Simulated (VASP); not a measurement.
# Sc4S3 (Pm-3m) in VASP: single point with PBE

Aim: the single point of Sc4S3 with PBE.

Program: VASP 6.6.1. These are calculated values, not measurements. Logs are shortened: lines on timing, memory, paths and dates and some standing lists are left out, and cuts for length are marked.

## Step 1: The cell of the first run

The structure is cubic, space group Pm-3m (No. 221). The conventional cell has a = 5.363 Å, b = 5.363 Å, c = 5.363 Å, α = 90.00°, β = 90.00°, γ = 90.00°. Sc (site symmetry 4/mmm) has 2 Sc at 2.68 Å and 4 S at 2.68 Å within 3.5 Å. Sc (site symmetry m-3m) has 6 Sc at 2.68 Å within 3.5 Å. Within 3.5 Å of S (site symmetry 4/mmm) lie 4 Sc at 2.68 Å.

The cell was generated, and may not be a known phase.

## Step 2: Single point, PBE

The input, INCAR:

```
SYSTEM = Sc4S3
  PREC = Accurate
  ENCUT = 500
  EDIFF = 1E-6
  ISMEAR = 0
  SIGMA = 0.2
  LREAL = .False.
  LASPH = .True.
  NELM = 120
  ALGO = Normal
  ISIF = 2
  LWAVE = .False.
  LCHARG = .False.
  GGA = PE
  NBANDS = 40
  GGA_COMPAT = .False.
```

The input, KPOINTS:

```
Automatic mesh
0
Gamma
  3 3 3
  0 0 0
```

The input, POSCAR:

```
Sc4S3
1.0
    5.3626628978      0.0000000000      0.0000000000
    0.0000000000      5.3626628978      0.0000000000
    0.0000000000      0.0000000000      5.3626628978
Sc S
4 3
Direct
    0.5000000000      0.0000000000      0.0000000000
    0.0000000000      0.5000000000      0.0000000000
    0.0000000000      0.0000000000      0.5000000000
    0.0000000000      0.0000000000      0.0000000000
    0.0000000000      0.5000000000      0.5000000000
    0.5000000000      0.0000000000      0.5000000000
    0.5000000000      0.5000000000      0.0000000000
```

Potentials or basis: VASP PAW PBE potentials, release 64 (Sc_sv, S).

Launch:

```
$ cat potpaw_PBE.64/Sc_sv/POTCAR potpaw_PBE.64/S/POTCAR > POTCAR
$ mpirun -np 1 vasp_std > vasp.out
```

OUTCAR:

```text
SYSTEM = Sc4S3
   PREC = Accurate
   ENCUT = 500
   EDIFF = 1E-6
   ISMEAR = 0
   LREAL = .False.
   LASPH = .True.
   NELM = 120
   ISIF = 2
   GGA = PE

 ion  position               nearest neighbor table
   1  0.500  0.000  0.000-   4 2.68   6 2.68   7 2.68   6 2.68   7 2.68   4 2.68
   2  0.000  0.500  0.000-   4 2.68   5 2.68   7 2.68   5 2.68   4 2.68   7 2.68
   3  0.000  0.000  0.500-   4 2.68   5 2.68   6 2.68   4 2.68   5 2.68   6 2.68
   4  0.000  0.000  0.000-   1 2.68   2 2.68   3 2.68   3 2.68   2 2.68   1 2.68
   5  0.000  0.500  0.500-   2 2.68   3 2.68   2 2.68   3 2.68
   6  0.500  0.000  0.500-   1 2.68   3 2.68   1 2.68   3 2.68
   7  0.500  0.500  0.000-   1 2.68   2 2.68   1 2.68   2 2.68

  LATTYP: Found a simple cubic cell.
 ALAT       =     5.3626628978

  Lattice vectors:

 A1 = (   5.3626628978,   0.0000000000,   0.0000000000)
 A2 = (   0.0000000000,   5.3626628978,   0.0000000000)
 A3 = (   0.0000000000,   0.0000000000,   5.3626628978)

Analysis of symmetry for initial positions (statically):
=====================================================================
 Subroutine PRICEL returns:
 Original cell was already a primitive cell.

 Routine SETGRP: Setting up the symmetry group for a
 simple cubic supercell.

 Subroutine GETGRP returns: Found 48 space group operations
 (whereof 48 operations were pure point group operations)
 out of a pool of 48 trial point group operations.

The static configuration has the point symmetry O_h .

Analysis of symmetry for dynamics (positions and initial velocities):
=====================================================================
 Subroutine PRICEL returns:
 Original cell was already a primitive cell.

 Routine SETGRP: Setting up the symmetry group for a
 simple cubic supercell.

 Subroutine GETGRP returns: Found 48 space group operations
 (whereof 48 operations were pure point group operations)
 out of a pool of 48 trial point group operations.

The dynamic configuration has the point symmetry O_h .

 Subroutine INISYM returns: Found 48 space group operations
 (whereof 48 operations are pure point group operations),
 and found     1 'primitive' translations

----------------------------------------------------------------------------------------

                                     Primitive cell

[... 81 lines left out ...]
   EDIFFG = 0.1E-04   stopping-criterion for IOM
   NSW    =      0    number of steps for IOM
   IBRION =     -1    ionic relax: 0-MD 1-quasi-New 2-CG
   NFREE  =      0    steps in history (QN), initial steepest desc. (CG)
   ISIF   =      2    stress and relaxation
   ISYM   =      2    0-nonsym 1-usesym 2-fastsym
   POTIM  = 0.5000    time-step for ionic-motion
   TEBEG  =    0.0;   TEEND  =   0.0 temperature during run
   PSTRESS=    0.0 pullay stress
   NELECT =      62.0000    total number of electrons
   NUPDOWN=      -1.0000    fix difference up-down
   EMIN   =  10.00;   EMAX   =-10.00  energy-range for DOS
   EFERMI =   0.00;   METHOD = LEGACY
   ISMEAR =     0;   SIGMA  =   0.20  broadening in eV -4-tet -1-fermi 0-gaus
   EFERMI_NEDOS =   21; number of points for ismear=-14 and -15
   IALGO  =     38    algorithm
   IMIX   =      4    mixing-type and parameters
     AMIX     =   0.40;   BMIX     =  1.00
     AMIX_MAG =   1.60;   BMIX_MAG =  1.00
  volume/ion in A,a.u.               =      22.03       148.68
  Fermi-wavevector in a.u.,A,eV,Ry     =   1.208254  2.283269 19.862841  1.459878
  Thomas-Fermi vector in A             =   2.343867
   LORBIT       =      0    0 simple, 1 ext, 2 COOP (PROOUT), +10 PAW based schemes
   GGA     = PE    functional components
   LHFCALC =     F    Hartree Fock is set to
   AEXX    =    0.0000 exact exchange contribution
   IVDW    =     0    specifies the selected vdW correction
   LEPSILON=     F    determine dielectric tensor
   LRPA    =     F    only Hartree local field effects (RPA)
 non-spin polarized calculation
 Gauss-broadening in eV      SIGMA  =   0.20
  energy-cutoff  :      500.00
  volume of cell :      154.22
 maximum number of plane-waves:      3924
 NGX is ok and might be reduce to    40

 number of electron      62.0000021 magnetization

 Free energy of the ion-electron system (eV)
  ---------------------------------------------------
  ext. energy  EPLUGINS =         0.00000000
  ---------------------------------------------------
  free energy    TOTEN  =       -41.17089592 eV

  energy without entropy =      -40.96425649  energy(sigma->0) =      -41.06757621

 E-fermi :   3.8590     XC(G=0):  -9.7120

 val. band max:        3.8072751368   @ k =   0.3333   0.3333   0.0000
 cond. band min:       3.9153167514   @ k =   0.3333   0.3333   0.3333
 fundamental gap:      0.1080416146
 Fermi energy:         3.8589696851

 k-point     1 :       0.0000    0.0000    0.0000
  band No.  band energies     occupation
      1     -45.6445      2.00000
      2     -45.5522      2.00000
      3     -45.5522      2.00000
      4     -45.2632      2.00000
      5     -24.7996      2.00000
      6     -24.7996      2.00000
[... 161 lines left out ...]
     39       6.6550      0.00000
     40       6.6949      0.00000

------------------------ aborting loop because EDIFF is reached ----------------------------------------

  FORCE on cell =-STRESS in cart. coord.  units (eV):
  Direction    XX          YY          ZZ          XY          YZ          ZX
  --------------------------------------------------------------------------------------
  -------------------------------------------------------------------------------------
  Total       -0.1158110     -0.1158110     -0.1158110      0.0000000      0.0000000      0.0000000
  in kB       -1.2031472     -1.2031472     -1.2031472      0.0000000      0.0000000      0.0000000
  external PRESSURE =      -1.2031472 kB  Pullay stress =       0.0000000 kB

 VOLUME and BASIS-vectors are now :
 -----------------------------------------------------------------------------
  energy-cutoff  :      500.00
  volume of cell :      154.22
      direct lattice vectors                 reciprocal lattice vectors
     5.362662898  0.000000000  0.000000000     0.186474522  0.000000000  0.000000000
     0.000000000  5.362662898  0.000000000     0.000000000  0.186474522  0.000000000
     0.000000000  0.000000000  5.362662898     0.000000000  0.000000000  0.186474522

 POSITION                                       TOTAL-FORCE (eV/Angst)
 -----------------------------------------------------------------------------------
      2.68133      0.00000      0.00000         0.000000      0.000000      0.000000
      0.00000      2.68133      0.00000         0.000000      0.000000      0.000000
      0.00000      0.00000      2.68133         0.000000      0.000000      0.000000
      0.00000      0.00000      0.00000         0.000000      0.000000      0.000000
      0.00000      2.68133      2.68133         0.000000      0.000000      0.000000
      2.68133      0.00000      2.68133         0.000000      0.000000      0.000000
      2.68133      2.68133      0.00000         0.000000      0.000000      0.000000
 -----------------------------------------------------------------------------------
    total drift:                                0.000000      0.000000     -0.000000

  FREE ENERGIE OF THE ION-ELECTRON SYSTEM (eV)
  ---------------------------------------------------
  free  energy   TOTEN  =       -41.1708959218 eV

  energy  without entropy=      -40.9642564949  energy(sigma->0) =      -41.06757621
```

OSZICAR:

```text
N       E                     dE             d eps       ncg     rms          rms(c)
DAV:   1     0.103637535011E+04    0.10364E+04   -0.26467E+04   320   0.153E+03
DAV:   2     0.753056361093E+02   -0.96107E+03   -0.94455E+03   432   0.645E+02
DAV:   3    -0.372390848510E+02   -0.11254E+03   -0.10715E+03   544   0.242E+02
DAV:   4    -0.451791335118E+02   -0.79400E+01   -0.77736E+01   512   0.614E+01
DAV:   5    -0.454387727952E+02   -0.25964E+00   -0.25724E+00   528   0.144E+01    0.146E+01
DAV:   6    -0.412201051375E+02    0.42187E+01   -0.17648E+01   488   0.275E+01    0.683E+00
DAV:   7    -0.411866928247E+02    0.33412E-01   -0.56735E-01   480   0.607E+00    0.360E+00
DAV:   8    -0.411727257757E+02    0.13967E-01   -0.12540E-01   536   0.211E+00    0.592E-01
DAV:   9    -0.411699919886E+02    0.27338E-02   -0.19101E-02   464   0.133E+00    0.463E-01
DAV:  10    -0.411707848081E+02   -0.79282E-03   -0.67878E-03   480   0.372E-01    0.206E-01
DAV:  11    -0.411712513706E+02   -0.46656E-03   -0.69546E-03   512   0.557E-01    0.161E-01
DAV:  12    -0.411708891008E+02    0.36227E-03   -0.19338E-03   472   0.315E-01    0.412E-02
DAV:  13    -0.411708950786E+02   -0.59778E-05   -0.10132E-04   456   0.702E-02    0.105E-02
DAV:  14    -0.411708959218E+02   -0.84317E-06   -0.92845E-06   392   0.234E-02
   1 F= -.41170896E+02 E0= -.41067576E+02  d E =-.206639E+00
```

It took 27 s on 1 thread of Intel Xeon 8481C, shared host; peak memory 0.24 GiB.

Results:

```yaml
Free_energy: -41.1709 eV
Pressure: -0.1 GPa
Band_gap_on_the_k_mesh: zero (bands 31 and 32 overlap by 0.89 eV)
```

Caveat: the k points lie up to 0.39 Å⁻¹ apart, too coarse for converged energies and pressures of a metal.

The gap in the log of VASP goes by the Fermi energy; the results here count the filled bands.